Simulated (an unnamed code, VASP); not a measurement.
**One calculation of HfO2, two programs**

```xyz
3
Lattice="0.0000 2.5292 2.5292 2.5292 0.0000 2.5292 2.5292 2.5292 0.0000" Properties=species:S:1:pos:R:3 pbc="T T T"
Hf    0.0000    0.0000    0.0000
O     1.2646    1.2646    1.2646
O     3.7938    3.7938    3.7938
```

Alike in both runs: task single point; functional r2SCANh; k mesh 6 × 6 × 6; no spin polarisation.

|  | VASP | unnamed code |
| --- | --- | --- |
| version | VASP 6.6.1 | unnamed code |
| potentials or method | VASP PAW PBE potentials, release 64 (Hf_pv, O) | plane waves, PAW |
| plane-wave cutoff (eV) | 520 | 500 |
| occupations | gaussian, width 0.01 eV | fixed |
| valence electrons in the cell | 22 | 38 |

The unnamed code gave:

- gap on the k mesh at the Fermi level (eV): 5.17
- pressure (GPa): -1.4

Problem. Which values does VASP return?

Solution. gap on the k mesh at the Fermi level (eV): 5.16; pressure (GPa): -5.8.

VASP's potentials were made for PBE, not for r2SCANh. One of these differences is far larger than is usual between the two programs; its cause wasn't traced. VASP's potentials hold 22 valence electrons a cell and the unnamed code's 38, so a difference there can come from the potentials and not from the codes. The unnamed code's warnings: stress exchange threshold loose, stress scf threshold loose.

Neither program's run includes spin-orbit coupling.

Cost of the runs:

- unnamed code: 151 s of wall time on 2 threads of an Arm Neoverse N1, started by `dft run input.yaml --threads 2 --pin off --max-ram 2211MiB --backend cpu --events-out ev --progress --plain --runs-dir out`.

Each time is that of a single run on a shared host, so it is rough. A run may also have computed things that aren't shown. The unnamed code was a development build. These times show the scale of the cost.
